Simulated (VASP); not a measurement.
# ZnO (P6_3mc) in VASP: single point with PBE

Aim: the single point of ZnO with PBE.

All numbers are computed with VASP 6.6.1; they aren't measurements. Logs are shortened: lines on timing, memory, paths and dates and some standing lists are left out, and cuts for length are marked.

## (1) The cell of the first run

The structure is hexagonal, space group P6_3mc (No. 186). The conventional cell has a = 3.235 Å, b = 3.235 Å, c = 5.211 Å, α = 90.00°, β = 90.00°, γ = 120.00°. Within 2.6 Å of Zn (site symmetry 3m) lie 4 O at 1.97 to 1.98 Å. Within 2.6 Å of O (site symmetry 3m) lie 4 Zn at 1.97 to 1.98 Å.

## (2) Single point, PBE

INCAR reads:

```
PREC     = Accurate       # precision mode
ENCUT    = 600            # plane-wave cutoff, eV
EDIFF    = 1E-6           # SCF threshold, eV
ISMEAR   = 0              # smearing method
SIGMA    = 0.01           # smearing width, eV
LREAL    = F              # projectors in reciprocal space
LASPH    = T              # aspherical terms in the spheres
NELM     = 120            # most SCF steps
ALGO     = Normal         # electronic algorithm
ISIF     = 2              # what is computed and relaxed
LWAVE    = F              # write WAVECAR
LCHARG   = T              # write CHGCAR
GGA      = PE             # functional
LELF     = T              # ELF
LVHAR    = T            
NBANDS   = 26             # bands
GGA_COMPAT= F
```

KPOINTS reads:

```
Automatic mesh
0
Gamma
  9 9 4
```

POSCAR reads:

```
ZnO
1.0
    3.2353522072      0.0000000000      0.0000000000
   -1.6176761036      2.8018972017      0.0000000000
    0.0000000000      0.0000000000      5.2109131099
Zn O
2 2
Direct
    0.3333333333      0.6666666667      0.4996551081
    0.6666666667      0.3333333333     -0.0003448919
    0.6666666667      0.3333333333      0.3793548919
    0.3333333333      0.6666666667      0.8793548919
```

Potentials or basis: VASP PAW PBE potentials, release 64 (Zn, O).

Started as:

```
$ cat potpaw_PBE.64/Zn/POTCAR potpaw_PBE.64/O/POTCAR > POTCAR
$ mpirun -np 1 vasp_std > vasp.out
```

OUTCAR:

```text
PREC = Accurate
   ENCUT = 600
   EDIFF = 1E-6
   ISMEAR = 0
   LREAL = F
   LASPH = T
   NELM = 120
   ISIF = 2
   GGA = PE

 ion  position               nearest neighbor table
   1  0.333  0.667  0.500-   3 1.97   3 1.97   3 1.97   4 1.98
   2  0.667  0.333  1.000-   4 1.97   4 1.97   4 1.97   3 1.98
   3  0.667  0.333  0.379-   1 1.97   1 1.97   1 1.97   2 1.98
   4  0.333  0.667  0.879-   2 1.97   2 1.97   2 1.97   1 1.98

  LATTYP: Found a hexagonal cell.
 ALAT       =     3.2353522072
 C/A-ratio  =     1.6106169518

  Lattice vectors:

 A1 = (   3.2353522072,   0.0000000000,   0.0000000000)
 A2 = (  -1.6176761036,   2.8018972017,   0.0000000000)
 A3 = (   0.0000000000,   0.0000000000,   5.2109131099)

Analysis of symmetry for initial positions (statically):
=====================================================================
 Subroutine PRICEL returns:
 Original cell was already a primitive cell.

 Routine SETGRP: Setting up the symmetry group for a
 hexagonal supercell.

 Subroutine GETGRP returns: Found 12 space group operations
 (whereof  6 operations were pure point group operations)
 out of a pool of 24 trial point group operations.

The static configuration has the point symmetry C_3v.
 The point group associated with its full space group is C_6v.

Analysis of symmetry for dynamics (positions and initial velocities):
=====================================================================
 Subroutine PRICEL returns:
 Original cell was already a primitive cell.

 Routine SETGRP: Setting up the symmetry group for a
 hexagonal supercell.

 Subroutine GETGRP returns: Found 12 space group operations
 (whereof  6 operations were pure point group operations)
 out of a pool of 24 trial point group operations.

The dynamic configuration has the point symmetry C_3v.
 The point group associated with its full space group is C_6v.

 Subroutine INISYM returns: Found 12 space group operations
 (whereof  6 operations are pure point group operations),
 and found     1 'primitive' translations

----------------------------------------------------------------------------------------

                                     Primitive cell

  volume of cell :      47.2376

  direct lattice vectors                    reciprocal lattice vectors
     3.235352207  0.000000000  0.000000000     0.309085359  0.178450515  0.000000000
    -1.617676104  2.801897202  0.000000000     0.000000000  0.356901031  0.000000000
     0.000000000  0.000000000  5.210913110     0.000000000  0.000000000  0.191904946

  length of vectors
     3.235352207  3.235352207  5.210913110     0.356901031  0.356901031  0.191904946

  position of ions in fractional coordinates (direct lattice)
     0.333333333  0.666666667  0.499655108
     0.666666667  0.333333333  0.999655108
     0.666666667  0.333333333  0.379354892
     0.333333333  0.666666667  0.879354892

  ion indices of the primitive-cell ions
   primitive index   ion index
                 1           1
                 2           2
                 3           3
                 4           4

----------------------------------------------------------------------------------------

 KPOINTS: Automatic mesh

Automatic generation of k-mesh.
 Grid dimensions read from file:
 generate k-points for:    9    9    4

 Generating k-lattice:

  Cartesian coordinates                     Fractional coordinates (reciprocal lattice)
     0.034342818  0.019827835  0.000000000     0.111111111 -0.000000000  0.000000000
     0.000000000  0.039655670  0.000000000     0.000000000  0.111111111  0.000000000
     0.000000000  0.000000000  0.047976237     0.000000000  0.000000000  0.250000000

  Length of vectors
     0.039655670  0.039655670  0.047976237

  Shift w.r.t. Gamma in fractional coordinates (k-lattice)
     0.000000000  0.000000000  0.000000000

 Subroutine IBZKPT returns following result:
 ===========================================

 Found     36 irreducible k-points:

 Following reciprocal coordinates:
            Coordinates               Weight
  0.000000  0.000000  0.000000      1.000000
  0.111111 -0.000000  0.000000      6.000000
  0.222222  0.000000  0.000000      6.000000
  0.333333 -0.000000  0.000000      6.000000
  0.444444  0.000000  0.000000      6.000000
  0.111111  0.111111  0.000000      6.000000
[... 16 lines left out ...]
  0.333333  0.222222  0.250000     24.000000
  0.333333  0.333333  0.250000      4.000000
 [... further k-points ...]
   k-points           NKPTS =     36   k-points in BZ     NKDIM =     36   number of bands    NBANDS=     26
   number of dos      NEDOS =    301   number of ions     NIONS =      4
   total plane-waves  NPLWV =  32928
   dimension x,y,z NGX =    28 NGY =   28 NGZ =   42
   dimension x,y,z NGXF=    56 NGYF=   56 NGZF=   84
   ions per type =               2   2
   NGX,Y,Z   is equivalent  to a cutoff of  14.39, 14.39, 13.40 a.u.
   NGXF,Y,Z  is equivalent  to a cutoff of  28.78, 28.78, 26.80 a.u.
 SYSTEM =  unknown system
   PREC   = accura    normal or accurate (medium, high low for compatibility)
   ISTART =      0    job   : 0-new  1-cont  2-samecut
   ICHARG =      2    charge: 1-file 2-atom 10-const
   ISPIN  =      1    spin polarized calculation?
   LNONCOLLINEAR =      F non collinear calculations
   LSORBIT =      F    spin-orbit coupling
   LASPH  =      T    aspherical Exc in radial PAW
   ENCUT  =  600.0 eV  44.10 Ry    6.64 a.u.   6.46  6.46 10.41*2*pi/ulx,y,z
   NELM   =    120;   NELMIN=  2; NELMDL= -5     # of ELM steps
   EDIFF  = 0.1E-05   stopping-criterion for ELM
   LREAL  =      F    real-space projection
   EDIFFG = 0.1E-04   stopping-criterion for IOM
   NSW    =      0    number of steps for IOM
   IBRION =     -1    ionic relax: 0-MD 1-quasi-New 2-CG
   NFREE  =      0    steps in history (QN), initial steepest desc. (CG)
   ISIF   =      2    stress and relaxation
   ISYM   =      2    0-nonsym 1-usesym 2-fastsym
   POTIM  = 0.5000    time-step for ionic-motion
   TEBEG  =    0.0;   TEEND  =   0.0 temperature during run
   PSTRESS=    0.0 pullay stress
   NELECT =      36.0000    total number of electrons
   NUPDOWN=      -1.0000    fix difference up-down
   EMIN   =  10.00;   EMAX   =-10.00  energy-range for DOS
   EFERMI =   0.00;   METHOD = LEGACY
   ISMEAR =     0;   SIGMA  =   0.01  broadening in eV -4-tet -1-fermi 0-gaus
   EFERMI_NEDOS =   21; number of points for ismear=-14 and -15
   IALGO  =     38    algorithm
   IMIX   =      4    mixing-type and parameters
     AMIX     =   0.40;   BMIX     =  1.00
     AMIX_MAG =   1.60;   BMIX_MAG =  1.00
  volume/ion in A,a.u.               =      11.81        79.69
  Fermi-wavevector in a.u.,A,eV,Ry     =   1.495362  2.825825 30.424107  2.236109
  Thomas-Fermi vector in A             =   2.607517
   LORBIT       =      0    0 simple, 1 ext, 2 COOP (PROOUT), +10 PAW based schemes
   GGA     = PE    functional components
   LHFCALC =     F    Hartree Fock is set to
   AEXX    =    0.0000 exact exchange contribution
   IVDW    =     0    specifies the selected vdW correction
   LEPSILON=     F    determine dielectric tensor
   LRPA    =     F    only Hartree local field effects (RPA)
 non-spin polarized calculation
 Gauss-broadening in eV      SIGMA  =   0.01
  energy-cutoff  :      600.00
  volume of cell :       47.24
 maximum number of plane-waves:      1597
 NGX is ok and might be reduce to    28

 number of electron      36.0000007 magnetization

 Free energy of the ion-electron system (eV)
  ---------------------------------------------------
  ext. energy  EPLUGINS =         0.00000000
  ---------------------------------------------------
  free energy    TOTEN  =       -17.81221979 eV

  energy without entropy =      -17.81221979  energy(sigma->0) =      -17.81221979

 E-fermi :   1.3373     XC(G=0): -10.9521

 val. band max:        1.2754655147   @ k =   0.0000   0.0000   0.0000
 cond. band min:       2.0696769933   @ k =   0.0000   0.0000   0.0000
 fundamental gap:      0.7942114786
 Fermi energy:         1.3373323542

 k-point     1 :       0.0000    0.0000    0.0000
  band No.  band energies     occupation
      1     -16.8814      2.00000
      2     -16.1475      2.00000
      3      -4.4627      2.00000
      4      -4.4627      2.00000
      5      -4.4239      2.00000
      6      -4.4090      2.00000
[... 18 lines left out ...]
     25      15.4828      0.00000
     26      15.4828      0.00000

 k-point     2 :       0.1111   -0.0000    0.0000
  band No.  band energies     occupation
      1     -16.8129      2.00000
      2     -16.1172      2.00000
      3      -4.5430      2.00000
      4      -4.4230      2.00000
      5      -4.3691      2.00000
      6      -4.3330      2.00000
[... 18 lines left out ...]
     25      15.5004      0.00000
     26      15.6289      0.00000

 k-point     3 :       0.2222    0.0000    0.0000
  band No.  band energies     occupation
      1     -16.6300      2.00000
      2     -16.0445      2.00000
      3      -4.6968      2.00000
      4      -4.3665      2.00000
      5      -4.3297      2.00000
      6      -4.2231      2.00000
[... 18 lines left out ...]
     25      14.8043      0.00000
     26      15.5988      0.00000

 k-point     4 :       0.3333   -0.0000    0.0000
  band No.  band energies     occupation
      1     -16.3976      2.00000
      2     -15.9768      2.00000
      3      -4.7811      2.00000
      4      -4.4204      2.00000
      5      -4.2444      2.00000
      6      -4.0465      2.00000
[... 18 lines left out ...]
     25      14.7391      0.00000
     26      15.4296      0.00000
[... 496 lines left out ...]
      1     -16.2339      2.00000
      2     -16.0016      2.00000
      3      -4.6657      2.00000
      4      -4.5805      2.00000
      5      -4.1646      2.00000
      6      -4.1568      2.00000
[... 18 lines left out ...]
     25      13.6082      0.00000
     26      16.6960      0.00000

 k-point    23 :       0.3333    0.2222    0.2500
  band No.  band energies     occupation
      1     -16.0966      2.00000
      2     -15.9822      2.00000
      3      -4.5763      2.00000
      4      -4.4414      2.00000
      5      -4.2292      2.00000
      6      -4.0121      2.00000
[... 18 lines left out ...]
     25      14.4344      0.00000
     26      15.9153      0.00000

 k-point    24 :       0.3333    0.3333    0.2500
  band No.  band energies     occupation
      1     -16.0127      2.00000
      2     -16.0127      2.00000
      3      -4.4441      2.00000
      4      -4.3101      2.00000
      5      -4.3101      2.00000
      6      -3.9667      2.00000
[... 18 lines left out ...]
     25      15.0794      0.00000
     26      16.2592      0.00000

 [... further k-points ...]

------------------------ aborting loop because EDIFF is reached ----------------------------------------

  FORCE on cell =-STRESS in cart. coord.  units (eV):
  Direction    XX          YY          ZZ          XY          YZ          ZX
  --------------------------------------------------------------------------------------
  -------------------------------------------------------------------------------------
  Total        2.0539442      2.0539442      2.0898300      0.0000000      0.0000000      0.0000000
  in kB       69.6645166     69.6645166     70.8816696      0.0000000      0.0000000      0.0000000
  external PRESSURE =      70.0702343 kB  Pullay stress =       0.0000000 kB

 VOLUME and BASIS-vectors are now :
 -----------------------------------------------------------------------------
  energy-cutoff  :      600.00
  volume of cell :       47.24
      direct lattice vectors                 reciprocal lattice vectors
     3.235352207  0.000000000  0.000000000     0.309085359  0.178450515  0.000000000
    -1.617676104  2.801897202  0.000000000     0.000000000  0.356901031  0.000000000
     0.000000000  0.000000000  5.210913110     0.000000000  0.000000000  0.191904946

 POSITION                                       TOTAL-FORCE (eV/Angst)
 -----------------------------------------------------------------------------------
     -0.00000      1.86793      2.60366         0.000000      0.000000      0.003618
      1.61768      0.93397      5.20912        -0.000000     -0.000000      0.003618
      1.61768      0.93397      1.97679         0.000000      0.000000     -0.003618
     -0.00000      1.86793      4.58224        -0.000000      0.000000     -0.003618
 -----------------------------------------------------------------------------------
    total drift:                                0.000000     -0.000000     -0.000801

  FREE ENERGIE OF THE ION-ELECTRON SYSTEM (eV)
  ---------------------------------------------------
  free  energy   TOTEN  =       -17.8122197904 eV

  energy  without entropy=      -17.8122197904  energy(sigma->0) =      -17.81221979
```

Run time: 1.9 min. Hardware: 1 thread of Intel Xeon 8481C, shared host; peak memory 0.2 GiB.

What came out:

* Free energy: -17.8122 eV
* Pressure: 7.0 GPa
* Largest force: 0.004 eV/Å
* Band gap on the k mesh: 0.79 eV

Forces on the atoms (eV/Å):
```
Zn   0.000  0.000  0.004
Zn   0.000  0.000  0.004
O    0.000  0.000 -0.004
O    0.000  0.000 -0.004
```

Caveat: the cell stands under pressure; semilocal functionals underestimate gaps, and a narrow one can read as zero.
